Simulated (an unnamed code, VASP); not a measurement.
Two plane-wave programs on CuO

The input INCAR:

```
PREC = Accurate
ENCUT = 520
EDIFF = 1E-8
ISMEAR = 0
SIGMA = 0.05
LREAL = F
LASPH = T
NELM = 120
ALGO = Normal
ISIF = 2
LWAVE = F
LCHARG = F
GGA = PE
LEFG = T
NBANDS = 25
GGA_COMPAT = F
```

File KPOINTS:

```
regular mesh
0
Gamma
  12 12 8
```

POSCAR

```
CuO
1.0
    2.0810550554     -2.0822828081      0.1631489710
    2.0810550554      2.0822828081      0.1631489710
   -0.4030009123      0.0000000000      5.1360270081
Cu O
2 2
Direct
    0.0000000000      0.5000000000      0.0000000000
    0.5000000000      0.0000000000      0.5000000000
    0.5000133234      0.4999866766      0.2500000000
    0.4999866766      0.5000133234      0.7500000000
```

Input for the unnamed code:

```yaml
crystal:
  lattice:
    - [2.0810550554, -2.0822828081, 0.163148971]
    - [2.0810550554, 2.0822828081, 0.163148971]
    - [-0.4030009123, 0.0, 5.1360270081]
  atoms:
    - { symbol: Cu, position: [0.0, 0.5, 0.0] }
    - { symbol: Cu, position: [0.5, 0.0, 0.5] }
    - { symbol: O, position: [0.5000133234, 0.4999866766, 0.25] }
    - { symbol: O, position: [0.4999866766, 0.5000133234, 0.75] }
basis:
  ecutwfc: 420
  ecutrho_ratio: 4
kpoints:
  mp_grid: { grid: [12, 12, 8] }
hamiltonian:
  xc: pbe
scf:
  occupations: { method: gaussian, width: 0.05 }
output:
  forces: true
  stress: true
  eigenvalues: true
  efg:
    contact_densities: true
    quadrupole_moments_barn: { Cu: -0.22, O: -0.02558 }
```

Alike in both runs: task electric field gradients; functional PBE; k mesh 12 × 12 × 8; occupations gaussian, width 0.05 eV; no spin polarisation.

```csv
,VASP,unnamed code
version,VASP 6.6.1,unnamed code
potentials or method,"VASP PAW PBE potentials, release 64 (Cu, O)","scalar-relativistic, plane waves, PAW"
plane-wave cutoff (eV),520,420
valence electrons in the cell,34,50
```

|  | VASP | unnamed code | unnamed code less VASP |
| --- | --- | --- | --- |
| gap on the k mesh at the Fermi level (eV) | none | none | - |
| pressure (GPa) | 0.7 | 0.0 | -0.68 |
| traceless stress, the component that is largest in VASP (GPa) | 0.26 | 0.00 | -0.259 |
| size of Vzz on the site where it differs most (V/Å²) | 4.9 | 6.3 | +1.43 |

A gap of «none» marks a metal or a gap that the smearing closes. VASP's potentials hold 34 valence electrons a cell and the unnamed code's 50, so a difference there can come from the potentials and not from the codes.

Run times:

|  | unnamed code | VASP |
| --- | --- | --- |
| wall time | 2.8 s | not given |
| run on | 4 threads | 1 core |
| processor | Intel Xeon 6975P-C (Granite Rapids) | virtual AMD Turin |
| launch command | `dft run input.yaml --threads 4 --pin off --max-ram 10240MiB --backend cpu --events-out ev --progress --plain --runs-dir out` | `mpirun -np 1 vasp_std > vasp.out` |

Each run was timed once on a host shared with other jobs, which can slow it. A run may also have computed things that aren't shown. The unnamed code was a development build. These times show the scale of the cost.
